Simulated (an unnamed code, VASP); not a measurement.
**Two plane-wave programs on BeS**

```
Be S
1.0
     0.04224    2.43431    2.43431
     2.43431    0.04224    2.43431
     2.47654    2.47654    0.00000
Be S
1 1
Direct
  0.00169 0.00169 0.99831
  0.24831 0.24831 0.25169
```

Change from the starting cell: shear_xy strain +3.5%.

Alike in both runs: task single point; functional HSE06; k mesh 6 × 6 × 6; no spin polarisation.

|  | VASP | unnamed code |
| --- | --- | --- |
| version | VASP 6.6.1 | unnamed code |
| potentials or method | VASP PAW PBE potentials, release 64 (Be, S) | plane waves, PAW |
| plane-wave cutoff (eV) | 520 | 420 |
| occupations | gaussian, width 0.01 eV | fixed |
| valence electrons in the cell | 8 | 8 |

```csv
,VASP,unnamed code,unnamed code less VASP
gap on the k mesh at the Fermi level (eV),3.90,3.91,+0.009
pressure (GPa),-1.0,-0.8,+0.13
"traceless stress, the component that is largest in VASP (GPa)",-3.00,-3.00,-0.005
```

The unnamed code's warnings: stress exchange threshold loose, stress scf threshold loose.

Run times:

- unnamed code: 7.7 s of wall time on 4 threads of an AMD EPYC 9R45 (Zen 5), started by `dft run input.yaml --threads 4 --pin off --max-ram 4608MiB --backend cpu --events-out ev --progress --plain --runs-dir out`.

Each run was timed once on a shared host, so it is rough. A run may also have computed things that aren't shown. The unnamed code was a development build.
